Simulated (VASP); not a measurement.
A run of VASP 6.6.1:

The input INCAR:

```
  PREC = Accurate
  ENCUT = 600
  EDIFF = 1E-6
  ISMEAR = 0
  SIGMA = 0.02
  LREAL = False
  LASPH = True
  NELM = 120
  ALGO = Normal
  ISIF = 2
  LWAVE = False
  LCHARG = True
  GGA = CA
  LELF = True
  LVHAR = True
  NBANDS = 15
  GGA_COMPAT = False
```

File KPOINTS:

```
Automatic mesh
0
Gamma
  6 6 6
```

POSCAR

```
CSO
1.0
    2.7041949328      1.5612676724      1.8299430163
   -2.7041949328      1.5612676724      1.8299430163
    0.0000000000     -3.1225353448      1.8299430164
C S O
1 1 1
Direct
    0.8003253926      0.8003253926      0.8003253926
    0.5178638940      0.5178638940      0.5178638940
    1.0120107134      1.0120107134      1.0120107134
```

Potentials or basis: VASP PAW LDA potentials, release 64 (C, S, O).

Command:

```bash
$ cat potpaw_LDA.64/C/POTCAR potpaw_LDA.64/S/POTCAR potpaw_LDA.64/O/POTCAR > POTCAR
$ mpirun -np 1 vasp_std > vasp.out
```

Hardware: 1 thread of Intel Xeon 8481C, with other jobs on the host.

Estimate the wall time of this run.

Wall time 22 s on 1 thread of Intel Xeon 8481C, with other jobs on the host, peak memory 0.16 GiB. Counts: scf iterations 13, k points 32.
